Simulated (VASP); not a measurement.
# CsBr in VASP: a series of runs, part 2 of 2

VASP 6.6.1. Earlier steps stand in the parts before.

## Step 4: Relaxation of cell and atoms, revPBE (41.28 Å³/atom)

This run uses another cell than the first one, of 41.28 Å³/atom.

The input, POSCAR:

```
CsBr
1.0
    4.3542695596      0.0000000000      0.0000000000
    0.0000000000      4.3542695596      0.0000000000
    0.0000000000      0.0000000000      4.3542695596
Cs Br
1 1
Direct
    0.0000000000      0.0000000000      0.0000000000
    0.5000000000      0.5000000000      0.5000000000
```

The input, INCAR.step1:

```
SYSTEM = CsBr
GGA = RE ; ISMEAR = 0
SIGMA = 0.03 ; LWAVE = .False.
LCHARG = .False. ; NSW = 80
PREC = Accurate ; LASPH = .True.
LREAL = .False. ; ALGO = Normal
EDIFF = 1E-7 ; NELM = 120
GGA_COMPAT = .False. ; IBRION = 2
ISIF = 3 ; EDIFFG = -0.002
NELMIN = 4 ; ENCUT = 650
EFERMI = MIDGAP ; POTIM = 0.5
```

The input, INCAR.step4:

```
SYSTEM = CsBr
GGA = RE ; ISMEAR = 0
SIGMA = 0.03 ; LWAVE = .False.
LCHARG = .False. ; PREC = Accurate
LASPH = .True. ; LREAL = .False.
ALGO = Normal ; EDIFF = 1E-7
NELM = 120 ; GGA_COMPAT = .False.
ISIF = 2 ; ENCUT = 650
EFERMI = MIDGAP
```

The input, KPOINTS:

```
Automatic mesh
0
Gamma
  7 7 7
  0 0 0
```

Potentials or basis: VASP PAW PBE potentials, release 64 (Cs_sv, Br).

On the command line:

```sh
$ cat potpaw_PBE.64/Cs_sv/POTCAR potpaw_PBE.64/Br/POTCAR > POTCAR
$ cp INCAR.step1 INCAR
$ cp POSCAR.step1 POSCAR
$ mpirun -np 1 vasp_std > vasp.out
$ cp CONTCAR POSCAR
$ mpirun -np 1 vasp_std > vasp.out
$ cp CONTCAR POSCAR
$ mpirun -np 1 vasp_std > vasp.out
$ cp CONTCAR POSCAR
$ cp INCAR.step4 INCAR
$ mpirun -np 1 vasp_std > vasp.out
```

OUTCAR:

```text
SYSTEM = CsBr
   GGA = RE
   ISMEAR = 0
   PREC = Accurate
   LASPH = .True.
   LREAL = .False.
   EDIFF = 1E-7
   NELM = 120
   ISIF = 2
   ENCUT = 650
   EFERMI = MIDGAP

 ion  position               nearest neighbor table
   1  0.000  0.000  0.000-
   2  0.500  0.500  0.500-

  LATTYP: Found a simple cubic cell.
 ALAT       =     4.5427955018

  Lattice vectors:

 A1 = (   4.5427955018,   0.0000000000,   0.0000000000)
 A2 = (   0.0000000000,   4.5427955018,   0.0000000000)
 A3 = (   0.0000000000,   0.0000000000,   4.5427955018)

Analysis of symmetry for initial positions (statically):
=====================================================================
 Subroutine PRICEL returns:
 Original cell was already a primitive cell.

 Routine SETGRP: Setting up the symmetry group for a
 simple cubic supercell.

 Subroutine GETGRP returns: Found 48 space group operations
 (whereof 48 operations were pure point group operations)
 out of a pool of 48 trial point group operations.

The static configuration has the point symmetry O_h .

Analysis of symmetry for dynamics (positions and initial velocities):
[... 173 lines left out ...]
      4      -7.7459      2.00000
      5      -7.7459      2.00000
      6      -0.9758      2.00000
      7      -0.9758      2.00000
      8      -0.9758      2.00000
      9       3.2246      0.00000
     10       4.2417      0.00000
     11       4.2417      0.00000
     12       7.6271      0.00000
[... 271 lines left out ...]
 k-point    20 :       0.4286    0.4286    0.4286
  band No.  band energies     occupation
      1     -21.0192      2.00000
      2     -12.9931      2.00000
      3      -7.9878      2.00000
      4      -7.9813      2.00000
      5      -7.9813      2.00000
      6      -1.7058      2.00000
      7      -1.7058      2.00000
      8      -1.6570      2.00000
      9       6.2315      0.00000
     10       6.6120      0.00000
     11       6.6120      0.00000
     12       7.4173      0.00000

------------------------ aborting loop because EDIFF is reached ----------------------------------------

  FORCE on cell =-STRESS in cart. coord.  units (eV):
  Direction    XX          YY          ZZ          XY          YZ          ZX
  --------------------------------------------------------------------------------------
  -------------------------------------------------------------------------------------
  Total       -0.0035285     -0.0035285     -0.0035285      0.0000000      0.0000000     -0.0000000
  in kB       -0.0603013     -0.0603013     -0.0603013      0.0000000      0.0000000     -0.0000000
  external PRESSURE =      -0.0603013 kB  Pullay stress =       0.0000000 kB

 VOLUME and BASIS-vectors are now :
 -----------------------------------------------------------------------------
  energy-cutoff  :      650.00
  volume of cell :       93.75
      direct lattice vectors                 reciprocal lattice vectors
     4.542795502  0.000000000  0.000000000     0.220128773  0.000000000  0.000000000
     0.000000000  4.542795502  0.000000000     0.000000000  0.220128773  0.000000000
     0.000000000  0.000000000  4.542795502     0.000000000  0.000000000  0.220128773

 POSITION                                       TOTAL-FORCE (eV/Angst)
 -----------------------------------------------------------------------------------
      0.00000      0.00000      0.00000         0.000000      0.000000      0.000000
      2.27140      2.27140      2.27140         0.000000      0.000000      0.000000
 -----------------------------------------------------------------------------------
    total drift:                                0.000000      0.000000     -0.000000

  FREE ENERGIE OF THE ION-ELECTRON SYSTEM (eV)
  ---------------------------------------------------
  free  energy   TOTEN  =        -5.6657737371 eV

  energy  without entropy=       -5.6657737371  energy(sigma->0) =       -5.66577374
```

OUTCAR.step1:

```text
SYSTEM = CsBr
   GGA = RE
   ISMEAR = 0
   NSW = 80
   PREC = Accurate
   LASPH = .True.
   LREAL = .False.
   EDIFF = 1E-7
   NELM = 120
   IBRION = 2
   ISIF = 3
   EDIFFG = -0.002
   NELMIN = 4
[... 392 lines left out ...]
      1     -21.0818      2.00000
      2     -13.0973      2.00000
      3      -7.7457      2.00000
      4      -7.7457      2.00000
      5      -7.7457      2.00000
      6      -0.9761      2.00000
      7      -0.9761      2.00000
      8      -0.9761      2.00000
      9       3.2249      0.00000
     10       4.2421      0.00000
     11       4.2421      0.00000
     12       7.6271      0.00000
[... 312 lines left out ...]
  FREE ENERGIE OF THE ION-ELECTRON SYSTEM (eV)
  ---------------------------------------------------
  free  energy   TOTEN  =        -5.6654163726 eV

  energy  without entropy=       -5.6654163726  energy(sigma->0) =       -5.66541637

 reached required accuracy - stopping structural energy minimisation
```

It took 80 s on 1 thread of Intel Xeon 6975P-C (Granite Rapids), shared host; peak memory 0.25 GiB.

What came out:

- Free energy: -5.6658 eV
- Relaxed volume: 46.87 Å³/atom
- Relaxed cell: a = 4.543 Å, b = 4.543 Å, c = 4.543 Å, α = 90.00°, β = 90.00°, γ = 90.00°
- Space group after relaxing (to 0.1 Å): Pm-3m (No. 221)
- Energy gained by relaxing: 23.2 meV/atom
- Ionic steps: 8
- Pressure after relaxing: 0.0 GPa
- Band gap on the k mesh: 4.17 eV (least direct gap 4.20 eV)

The path:
| step | energy change (eV) | largest force (eV/Å) | pressure (GPa) | volume (Å³) |
| --- | --- | --- | --- | --- |
| 1 | 0.0000 | 0.0000 | 1.50 | 82.56 |
| 2 | -0.0323 | 0.0000 | 0.73 | 87.27 |
| 3 | -0.0456 | 0.0000 | 0.11 | 92.50 |
| 4 | -0.0460 | 0.0000 | 0.01 | 93.56 |
| 5 | -0.0460 | 0.0000 | -0.01 | 93.79 |
| 6 | -0.0460 | 0.0000 | 0.00 | 93.75 |
| 7 | -0.0464 | 0.0000 | -0.01 | 93.75 |
| 8 | -0.0464 | 0.0000 | -0.01 | 93.75 |

Final structure:
```
CELL_PARAMETERS angstrom
4.54280 0.00000 0.00000
0.00000 4.54280 0.00000
0.00000 0.00000 4.54280
ATOMIC_POSITIONS crystal
Cs 0.00000 0.00000 0.00000
Br 0.50000 0.50000 0.50000
```

Levels at points of the mesh, in eV from the valence-band top:
| k point | band 4 | band 5 | band 6 | band 7 | band 8 | band 9 | band 10 | band 11 | band 12 |
| --- | --- | --- | --- | --- | --- | --- | --- | --- | --- |
| (0.00, 0.00, 0.00) | -6.80 | -6.80 | -0.03 | -0.03 | -0.03 | 4.17 | 5.19 | 5.19 | 8.57 |

Caveat: the PAW data sets were made with another functional, which shifts forces and pressure a little; spin-orbit coupling is left out, which moves the levels of the heavy elements; an odd mesh through Γ misses points on the zone boundary, where band edges can lie.

## Step 5: The runs side by side

```csv
task,level,cell,k mesh,cutoff (eV),smearing,dipole correction,tolerance level,purpose,passes,gap on the mesh (eV),pressure (GPa)
single point,PBEsol,"a = 4.410 Å, 2 atoms, atomic positions A",6 × 6 × 6,500,fermi-dirac 0.05 eV,no,-,-,-,4.02,-1.3
single point,PBEsol,"a = 4.326 Å, 2 atoms, atomic positions B",6 × 6 × 6,500,fermi-dirac 0.05 eV,no,-,-,-,4.22,-0.7
relaxation of cell and atoms,revPBE,"relaxed from a = 4.354 Å, 2 atoms, atomic positions A",7 × 7 × 7,650,gaussian 0.03 eV,-,standard,cell,3,4.17,0.0
```

Alike in all rows: potentials or basis VASP PAW PBE potentials, release 64 (Cs_sv, Br); no spin polarisation.

Caveats: the PAW data sets were made with another functional, which shifts forces and pressure a little; spin-orbit coupling is left out, which moves the levels of the heavy elements; an odd mesh through Γ misses points on the zone boundary, where band edges can lie (at least some runs).

Total energies depend on the potentials used, so only differences within one code and one set of settings carry meaning.
